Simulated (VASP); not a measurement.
# Li2WO2 (I4/mmm) in VASP: single point with r2SCAN

Aim: the single point of Li2WO2 with r2SCAN.

All numbers are computed with VASP 6.6.1; they aren't measurements. Logs are shortened: lines on timing, memory, paths and dates and some standing lists are left out, and cuts for length are marked.

### 1 The cell of the first run

Symmetry: I4/mmm, No. 139, tetragonal system. Conventional cell: a = 2.934 Å, b = 2.934 Å, c = 9.781 Å, α = 90.00°, β = 90.00°, γ = 90.00°. Li (site symmetry -4m2) has 4 O at 1.92 Å and 4 Li at 2.07 Å within 2.6 Å. W (site symmetry 4/mmm) has 8 O at 2.40 Å and 8 Li at 2.85 Å and 4 W at 2.93 Å within 3.2 Å. Within 2.6 Å of O (site symmetry 4mm) lie 4 Li at 1.92 Å and 4 W at 2.40 Å and 1 O at 2.40 Å.

### 2 Single point, r2SCAN, collinear spin

Contents of POSCAR:

```
Li2WO2
1.0
   -1.4668741252      1.4668741252      4.8906202539
    1.4668741252     -1.4668741252      4.8906202539
    1.4668741252      1.4668741252     -4.8906202539
Li W O
2 1 2
Direct
    0.2500000000      0.7500000000      0.5000000000
    0.7500000000      0.2500000000      0.5000000000
    0.0000000000      0.0000000000      0.0000000000
    0.6227875462      0.6227875462      0.0000000000
    0.3772124538      0.3772124538      0.0000000000
```

Contents of INCAR.step1:

```
PREC = Accurate
ENCUT = 520
ISMEAR = 0
SIGMA = 0.1
LREAL = False
LASPH = True
NELM = 150
ISPIN = 2
MAGMOM = 0 0 2.71 0.16 0.16
LMAXMIX = 4
NBANDS = 28
GGA = PE
ALGO = Normal
EDIFF = 1E-4
LWAVE = True
LCHARG = False
```

Contents of INCAR.step2:

```
PREC = Accurate
ENCUT = 520
EDIFF = 1E-6
ISMEAR = 0
SIGMA = 0.1
LREAL = False
LASPH = True
NELM = 150
ALGO = Normal
ISIF = 2
LWAVE = False
LCHARG = False
ISPIN = 2
MAGMOM = 0 0 2.71 0.16 0.16
LORBIT = 11
LMAXMIX = 4
METAGGA = R2SCAN
LMIXTAU = True
NBANDS = 28
ISTART = 1
```

Contents of KPOINTS:

```
regular mesh
0
Gamma
  8 8 8
```

Potentials or basis: VASP PAW PBE potentials, release 64 (Li_sv, W_sv, O).

Started as:

```console
$ cat potpaw_PBE.64/Li_sv/POTCAR potpaw_PBE.64/W_sv/POTCAR potpaw_PBE.64/O/POTCAR > POTCAR
$ cp INCAR.step1 INCAR
$ mpirun -np 1 vasp_std > vasp.out
$ cp INCAR.step2 INCAR
$ mpirun -np 1 vasp_std > vasp.out
```

OUTCAR:

```text
PREC = Accurate
   ENCUT = 520
   EDIFF = 1E-6
   ISMEAR = 0
   LREAL = False
   LASPH = True
   NELM = 150
   ISIF = 2
   ISPIN = 2
   LORBIT = 11
   METAGGA = R2SCAN
   ISTART = 1

 ion  position               nearest neighbor table
   1  0.250  0.750  0.500-   5 1.92   4 1.92   5 1.92   4 1.92   2 2.07   2 2.07   2 2.07   2 2.07
                             3 2.85   3 2.85   3 2.85   3 2.85
   2  0.750  0.250  0.500-   5 1.92   4 1.92   5 1.92   4 1.92   1 2.07   1 2.07   1 2.07   1 2.07
                             3 2.85   3 2.85   3 2.85   3 2.85
   3  0.000  0.000  0.000-   4 2.40   4 2.40   4 2.40   5 2.40   4 2.40   5 2.40   5 2.40   5 2.40
                             1 2.85   2 2.85   2 2.85   1 2.85   2 2.85   1 2.85   1 2.85   2 2.85
   4  0.623  0.623  0.000-   1 1.92   2 1.92   1 1.92   2 1.92   3 2.40   3 2.40   3 2.40   3 2.40

   5  0.377  0.377  0.000-   1 1.92   2 1.92   1 1.92   2 1.92   3 2.40   3 2.40   3 2.40   3 2.40

  LATTYP: Found a body centered tetragonal cell.
 ALAT       =     2.9337482504
 C/A-ratio  =     3.3340422125

  Lattice vectors:

 A1 = (  -1.4668741252,   1.4668741252,   4.8906202539)
 A2 = (   1.4668741252,  -1.4668741252,   4.8906202539)
 A3 = (   1.4668741252,   1.4668741252,  -4.8906202539)

Analysis of symmetry for initial positions (statically):
=====================================================================
 Subroutine PRICEL returns:
 Original cell was already a primitive cell.

 Routine SETGRP: Setting up the symmetry group for a
 body centered tetragonal supercell.

 Subroutine GETGRP returns: Found 16 space group operations
 (whereof 16 operations were pure point group operations)
 out of a pool of 16 trial point group operations.

The static configuration has the point symmetry D_4h.

Analysis of symmetry for dynamics (positions and initial velocities):
=====================================================================
 Subroutine PRICEL returns:
 Original cell was already a primitive cell.

 Routine SETGRP: Setting up the symmetry group for a
 body centered tetragonal supercell.

 Subroutine GETGRP returns: Found 16 space group operations
 (whereof 16 operations were pure point group operations)
 out of a pool of 16 trial point group operations.

The dynamic configuration has the point symmetry D_4h.

Analysis of structural, dynamic, and magnetic symmetry:
=====================================================================
 Subroutine PRICEL returns:
 Original cell was already a primitive cell.

 Routine SETGRP: Setting up the symmetry group for a
 body centered tetragonal supercell.

 Subroutine GETGRP returns: Found 16 space group operations
 (whereof 16 operations were pure point group operations)
[... 142 lines left out ...]
  volume of cell :       42.09
 maximum number of plane-waves:      1162
   NGX = 19   NGY = 19   NGZ = 19

 number of electron      32.0000002 magnetization       1.2167203

 Free energy of the ion-electron system (eV)
  ---------------------------------------------------
  ext. energy  EPLUGINS =         0.00000000
  ---------------------------------------------------
  free energy    TOTEN  =       -72.15748775 eV

  energy without entropy =      -72.15155735  energy(sigma->0) =      -72.15452255

 E-fermi :   9.7747     XC(G=0): -12.9967

 val. band max:        9.7716587774   @ k =  -0.3750  -0.3750   0.2500
 cond. band min:       9.7781638710   @ k =   0.5000   0.5000   0.3750
 fundamental gap:      0.0065050937
 Fermi energy:         9.7746811392

 spin component 1

 k-point     1 :       0.0000    0.0000    0.0000
  band No.  band energies     occupation
      1     -67.9487      1.00000
      2     -39.9357      1.00000
      3     -39.4211      1.00000
      4     -31.5141      1.00000
      5     -31.5141      1.00000
      6     -31.5085      1.00000
[... 733 lines left out ...]
     27      23.4292      0.00000
     28      24.0327      0.00000

 [... further k-points ...]

 spin component 2

 k-point     1 :       0.0000    0.0000    0.0000
  band No.  band energies     occupation
      1     -67.3757      1.00000
      2     -39.9134      1.00000
      3     -39.3991      1.00000
      4     -30.8007      1.00000
      5     -30.8007      1.00000
      6     -30.5192      1.00000
[... 733 lines left out ...]
     27      23.6321      0.00000
     28      24.4321      0.00000

 [... further k-points ...]

------------------------ aborting loop because EDIFF is reached ----------------------------------------

  FORCE on cell =-STRESS in cart. coord.  units (eV):
  Direction    XX          YY          ZZ          XY          YZ          ZX
  --------------------------------------------------------------------------------------
  -------------------------------------------------------------------------------------
  Total        0.4173644      0.4173644      0.2838838      0.0000000     -0.0000000      0.0000000
  in kB       15.8860661     15.8860661     10.8054180      0.0000000     -0.0000000      0.0000000
  external PRESSURE =      14.1925167 kB  Pullay stress =       0.0000000 kB

 VOLUME and BASIS-vectors are now :
 -----------------------------------------------------------------------------
  energy-cutoff  :      520.00
  volume of cell :       42.09
      direct lattice vectors                 reciprocal lattice vectors
    -1.466874125  1.466874125  4.890620254     0.000000000  0.340860876  0.102236521
     1.466874125 -1.466874125  4.890620254     0.340860876  0.000000000  0.102236521
     1.466874125  1.466874125 -4.890620254     0.340860876  0.340860876  0.000000000

 POSITION                                       TOTAL-FORCE (eV/Angst)
 -----------------------------------------------------------------------------------
      1.46687      0.00000      2.44531         0.000000      0.000000      0.000000
      0.00000      1.46687      2.44531         0.000000      0.000000      0.000000
      0.00000      0.00000      0.00000         0.000000      0.000000      0.000000
      0.00000      0.00000      6.09163        -0.000000     -0.000000      0.026440
      0.00000      0.00000      3.68961         0.000000      0.000000     -0.026440
 -----------------------------------------------------------------------------------
    total drift:                               -0.000000     -0.000000      0.000000

  FREE ENERGIE OF THE ION-ELECTRON SYSTEM (eV)
  ---------------------------------------------------
  free  energy   TOTEN  =       -72.1574877542 eV

  energy  without entropy=      -72.1515573479  energy(sigma->0) =      -72.15452255

 total charge

# of ion       s       p       d       tot
------------------------------------------
    1        2.040   0.048   0.000   2.087
    2        2.040   0.048   0.000   2.087
    3        2.216   6.142   3.446  11.803
    4        1.568   3.469   0.000   5.037
    5        1.568   3.469   0.000   5.037
--------------------------------------------------
tot          9.431  13.175   3.446  26.052

 magnetization (x)

# of ion       s       p       d       tot
------------------------------------------
    1        0.001   0.002   0.000   0.004
    2        0.001   0.002   0.000   0.004
    3        0.020   0.012   0.921   0.953
    4        0.018   0.018   0.000   0.036
    5        0.018   0.018   0.000   0.036
--------------------------------------------------
tot          0.059   0.052   0.921   1.033
```

Run time: 16 min. Hardware: 1 thread of Intel Xeon Platinum 8124M at 3.00GHz (Skylake/Cascade Lake), shared host; peak memory 0.39 GiB.

Results:

| Property | Result |
| --- | --- |
| Free energy | -72.1575 eV |
| Largest force | 0.026 eV/Å |
| Net moment | 1.22 μB per cell |
| Site moments | Li +0.00; W +0.95; O +0.04 μB |
| Valence electrons inside the program's atomic spheres | Li 2.09; W 11.80; O 5.04 |

Forces in eV/Å, atoms in the order of the input:
```
Li   0.000  0.000  0.000
Li   0.000  0.000  0.000
W    0.000  0.000  0.000
O    0.000  0.000  0.026
O    0.000  0.000 -0.026
```

Levels at points of the mesh, in eV from the Fermi level:
Spin up:
| k point | band 13 | band 14 | band 15 | band 16 | band 17 | band 18 | band 19 | band 20 | band 21 | band 22 |
| --- | --- | --- | --- | --- | --- | --- | --- | --- | --- | --- |
| (0.00, 0.00, 0.00) | -6.00 | -5.46 | -5.21 | -2.00 | -0.13 | 1.12 | 1.38 | 1.38 | 2.19 | 9.59 |
| (0.50, 0.00, 0.00) | -6.24 | -5.64 | -3.67 | -1.20 | -0.45 | 0.54 | 1.31 | 4.52 | 6.01 | 6.28 |
| (0.50, 0.50, 0.00) | -7.92 | -6.04 | -2.72 | 1.23 | 1.35 | 1.37 | 2.39 | 2.40 | 5.38 | 8.19 |
| (0.50, 0.50, 0.50) | -6.47 | -6.06 | -5.42 | -2.87 | 0.43 | 1.12 | 1.39 | 1.39 | 3.19 | 9.06 |
Spin down:
| k point | band 12 | band 13 | band 14 | band 15 | band 16 | band 17 | band 18 | band 19 |
| --- | --- | --- | --- | --- | --- | --- | --- | --- |
| (0.00, 0.00, 0.00) | -5.92 | -5.92 | -5.08 | -4.69 | -1.37 | 0.20 | 1.67 | 2.55 |
| (0.50, 0.00, 0.00) | -6.96 | -6.00 | -5.56 | -3.18 | 0.14 | 1.12 | 1.18 | 1.73 |
| (0.50, 0.50, 0.00) | -7.99 | -7.82 | -5.92 | -2.17 | 1.68 | 2.59 | 2.62 | 2.64 |
| (0.50, 0.50, 0.50) | -6.19 | -6.19 | -5.94 | -4.65 | -2.31 | 0.84 | 1.67 | 2.82 |

Caveat: the cutoff is under 1.25 times the usual one of these potentials, so pressure, stress and relaxed cells hold a basis-set (Pulay) error; the PAW data sets were made with another functional, which shifts forces and pressure a little; spin-orbit coupling is left out, which moves the levels of the heavy elements.
